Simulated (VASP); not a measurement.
Wanted: the native input for a VASP 6.6.1 run.

| Property | Result |
| --- | --- |
| Task | single point |
| Functional | PBEsol |
| Potentials or basis | VASP PAW PBE potentials, release 64 (Sb, In_d) |
| Cutoff | 500 eV |
| k mesh | 8 × 8 × 8 |
| Occupations | gaussian, width 0.02 eV |
| Spin | no spin polarisation |
| Dipole correction | no |
| Further INCAR settings | ALGO = Normal; EDIFF = 1e-06; NBANDS = 22 |

The structure of InSb3 lies in POSCAR:

```
InSb3
1.0
    4.8063670000      0.0000000000      0.0000000000
    0.0000000000      4.8063670000      0.0000000000
    0.0000000000      0.0000000000      4.8063670000
Sb In
3 1
Direct
    0.5000000000      0.5000000000      0.0208057354
    0.0000000000      0.5000000000      0.5000000000
    0.5000000000      0.0000000000      0.5000000000
    0.0000000000      0.0000000000      0.0000000000
```

One way to write it, as run:

INCAR

```
SYSTEM = InSb3
ALGO = Normal
EDIFF = 1E-6
ENCUT = 500
GGA = PS
GGA_COMPAT = .FALSE.
ISIF = 2
ISMEAR = 0
LASPH = .TRUE.
LCHARG = .FALSE.
LREAL = .FALSE.
LWAVE = .FALSE.
NBANDS = 22
NELM = 120
PREC = Accurate
SIGMA = 0.02
```

KPOINTS

```
k-points
0
G
  8 8 8
  0 0 0
```

Potentials or basis: VASP PAW PBE potentials, release 64 (Sb, In_d).

The run is started by

```console
$ cat potpaw_PBE.64/Sb/POTCAR potpaw_PBE.64/In_d/POTCAR > POTCAR
$ mpirun -np 1 vasp_std > vasp.out
```

Results of the run:

The pressure is -2.4 GPa. The largest force is 0.071 eV/Å. The band gap on the k mesh is zero (bands 14 and 15 overlap by 4.55 eV).

Caveat: the PAW data sets were made with another functional, which shifts forces and pressure a little; spin-orbit coupling is left out, which moves the levels of the heavy elements.

Run time: 100 s on 1 thread of Intel(R) Xeon(R) Processor (Emerald Rapids) (shared host), peak memory 0.31 GiB.
